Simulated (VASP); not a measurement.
Crystal: W2Se.

```xyz
6
Lattice="4.0031 0.0000 0.0000 0.0000 4.0031 0.0000 0.0000 0.0000 6.9287" Properties=species:S:1:pos:R:3 pbc="T T T"
W     0.0000    0.0000    0.0000
W     2.0015    2.0015    0.0000
W     0.0000    2.0015    1.7253
W     2.0015    0.0000    5.2034
Se    0.0000    2.0015    4.4941
Se    2.0015    0.0000    2.4346
```

```yaml
Program: VASP 6.6.1
Task: relaxation of cell and atoms
Functional: PBE
Potentials_or_basis: VASP PAW PBE potentials, release 64 (W_sv, Se)
Cutoff: 500 eV
k_mesh: 10 × 10 × 6
Occupations: gaussian, width 0.1 eV
Spin: no spin polarisation
```

At the start: pressure 1.2 GPa; volume 18.51 Å³/atom.

How do energy, volume and symmetry change on relaxing?

Over 7 steps the energy falls by 3.5 meV/atom and the volume is 18.86 Å³/atom (+1.9 %); space group P4/nmm (No. 129, to 0.1 Å) before and after.

Step by step:
| step | energy change (eV) | largest force (eV/Å) | pressure (GPa) | volume (Å³) |
| --- | --- | --- | --- | --- |
| 1 | 0.0000 | 0.1767 | 1.23 | 111.03 |
| 2 | -0.0020 | 0.4271 | -1.91 | 113.34 |
| 3 | -0.0062 | 0.3152 | -0.52 | 112.29 |
| 4 | -0.0158 | 0.1402 | -0.29 | 112.74 |
| 5 | -0.0194 | 0.0866 | -0.04 | 113.21 |
| 6 | -0.0206 | 0.0467 | 0.00 | 113.19 |
| 7 | -0.0212 | 0.0096 | 0.06 | 113.16 |

Final structure:
```
W Se
1.0
     4.04350    0.00000    0.00000
     0.00000    4.04350    0.00000
     0.00000    0.00000    6.92129
W Se
4 2
Cartesian
  0.0000 0.0000 0.0000
  2.0218 2.0218 0.0000
  4.0435 2.0218 1.6849
  2.0218 0.0000 5.2364
  4.0435 2.0218 4.4539
  2.0218 0.0000 2.4674
```

The PBE cell relaxation behind this (6 atoms in its input) took 16 min (wall time) on one MPI rank of AMD EPYC 9R45 (Zen 5). The command was `mpirun -np 1 vasp_std > vasp.out`. The host was shared with other jobs, which can slow a run.
